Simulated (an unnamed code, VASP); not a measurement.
# Cu: VASP beside the unnamed code

```
Cu
1.0
    -1.44716    1.43374    1.36013
     1.44725   -1.43990    1.36668
     1.46384    1.45658   -1.36658
Cu
1
Direct
  0.99823 0.97807 0.02493
```

Change from the starting cell: kmesh displaced: [10, 10, 10] Gamma-centred.

Alike in both runs: task single point; functional r2SCAN; k mesh 10 × 10 × 10; occupations gaussian, width 0.1 eV; no spin polarisation.

|  | VASP | unnamed code |
| --- | --- | --- |
| version | VASP 6.6.1 | unnamed code |
| potentials or method | VASP PAW PBE potentials, release 64 (Cu) | scalar-relativistic, plane waves, PAW |
| plane-wave cutoff (eV) | 520 | 500 |
| valence electrons in the cell | 11 | 19 |

The unnamed code gave:

- gap on the k mesh at the Fermi level (eV): none
- pressure (GPa): 0.2
- traceless stress, the component that is largest in VASP (GPa): -0.93

Which values does VASP return?

gap on the k mesh at the Fermi level (eV): none; pressure (GPa): 0.9; traceless stress, the component that is largest in VASP (GPa): -0.94.

VASP's potentials were made for PBE, not for r2SCAN. A gap of «none» marks a metal or a gap that the smearing closes. VASP's potentials hold 11 valence electrons a cell and the unnamed code's 19, so a difference there can come from the potentials and not from the codes.

Cost of the runs:

- unnamed code: 4.3 s of wall time on 1 thread of an AMD EPYC 9R45 (Zen 5), started by `dft run input.yaml --threads 1 --pin off --max-ram 2560MiB --backend cpu --events-out ev --progress --plain --runs-dir out`.

Each run was timed once on a shared host, so it is rough. A time includes anything else that the run computed. The unnamed code was a development build. These times show the scale of the cost.
